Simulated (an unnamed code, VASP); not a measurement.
# Two plane-wave programs on TcN2

```
CELL_PARAMETERS angstrom
0.00000 2.44455 2.44455
2.44455 0.00000 2.44455
2.44455 2.44455 0.00000
ATOMIC_POSITIONS crystal
Tc 0.00000 0.00000 0.00000
N 0.75000 0.75000 0.75000
N 0.25000 0.25000 0.25000
```

Alike in both runs: task relaxation of cell and atoms; functional PBE; dispersion D3(BJ); k mesh 10 × 10 × 10; occupations fermi-dirac, width 0.05 eV; no spin polarisation.

|  | VASP | unnamed code |
| --- | --- | --- |
| version | VASP 6.6.1 | unnamed code |
| potentials or method | VASP PAW PBE potentials, release 64 (Tc_pv, N), cutoff 600 eV | plane waves, PAW |
| valence electrons in the cell | 23 | 25 |

VASP gave:

| Item | Value |
| --- | --- |
| relaxed volume (Å³/atom) | 9.39 |
| relaxed length of the cell vector where the two differ most in proportion (Å) | 3.415 |

**Question.** Estimate the unnamed code's values.

**Answer.** Relaxed volume (Å³/atom): 9.42; relaxed length of the cell vector where the two differ most in proportion (Å): 3.419.

VASP's potentials hold 23 valence electrons a cell and the unnamed code's 25, so a difference there can come from the potentials and not from the codes.
